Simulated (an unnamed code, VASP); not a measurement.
Sb5P2 in VASP and in the unnamed code

```
CELL_PARAMETERS angstrom
5.63307 0.00000 0.00000
0.00000 2.51991 0.00000
-1.25013 0.00000 7.97805
ATOMIC_POSITIONS crystal
Sb 0.21417 0.00000 0.57070
Sb 0.78583 0.00000 0.42930
Sb 0.64312 0.00000 0.71467
Sb 0.35688 0.00000 0.28533
Sb 0.50000 0.00000 0.00000
P 0.07349 0.00000 0.85242
P 0.92651 0.00000 0.14758
```

Alike in both runs: task relaxation of cell and atoms; functional PBE; k mesh 4 × 6 × 2; occupations gaussian, width 0.1 eV; no spin polarisation.

```csv
,VASP,unnamed code
version,VASP 6.6.1,unnamed code
potentials or method,"VASP PAW PBE potentials, release 64 (Sb, P)","scalar-relativistic, plane waves, PAW"
plane-wave cutoff (eV),600,420
valence electrons in the cell,35,85
```

|  | VASP | unnamed code | unnamed code less VASP |
| --- | --- | --- | --- |
| gap on the k mesh at the Fermi level, each at its own relaxed structure (eV) | none | none | - |
| relaxed volume (Å³/atom) | 26.36 | 26.34 | -0.016 |
| relaxed length of the cell vector where the two differ most in proportion (Å) | 9.606 | 9.596 | -0.0103 |

A gap of «none» marks a metal or a gap that the smearing closes. VASP's potentials hold 35 valence electrons a cell and the unnamed code's 85, so a difference there can come from the potentials and not from the codes.

The k mesh is coarse, so the values compare programs but aren't converged. Neither program's run includes spin-orbit coupling. Noted on VASP's run: the volume moved by over 15 %.

Run times:

- unnamed code: 171 s of wall time on 1 thread of an Arm Neoverse V1, started by `dft run input.yaml --threads 1 --pin off --max-ram 2560MiB --backend cpu --events-out ev --progress --plain --runs-dir out`.

Each time is that of a single run on a shared host, so it is rough. The unnamed code's time covers its whole relaxation, of 15 steps. The unnamed code was a development build. These times show the scale of the cost.
